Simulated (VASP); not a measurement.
Sn3Te: single point with PBE

Crystal: Sn3Te.

```
CELL_PARAMETERS angstrom
-2.29615 2.29615 5.50126
2.29615 -2.29615 5.50126
2.29615 2.29615 -5.50126
ATOMIC_POSITIONS crystal
Sn 0.75000 0.25000 0.50000
Sn 0.25000 0.75000 0.50000
Sn 0.50000 0.50000 0.00000
Te 0.00000 0.00000 0.00000
```

* Program: VASP 6.6.1
* Task: single point
* Functional: PBE
* Potentials or basis: VASP PAW PBE potentials, release 64 (Sn_d, Te)
* Cutoff: 520 eV
* k mesh: 14 × 14 × 14
* Occupations: gaussian, width 0.1 eV
* Spin: no spin polarisation
* Dipole correction: no
* k mesh for the DOS: 21 × 21 × 21
* Occupations for the DOS: tetrahedron
* Further INCAR settings: ALGO = Fast; EDIFF = 1e-06

The valence electrons inside the program's atomic spheres are Sn 12.10, 12.09 (each value once); Te 3.32.

Levels at points of the mesh, in eV from the Fermi level:
| k point | band 21 | band 22 | band 23 | band 24 | band 25 | band 26 | band 27 | band 28 |
| --- | --- | --- | --- | --- | --- | --- | --- | --- |
| (0.00, 0.00, 0.00) | -3.13 | -3.13 | -1.64 | -1.64 | -0.37 | 0.37 | 2.64 | 2.64 |

It took 68 min on 1 thread of Oxide Virtual Turin-like Processor, with other jobs on the host, peak memory 1.8 GiB.

Caveat: spin-orbit coupling is left out, which moves the levels of the heavy elements.
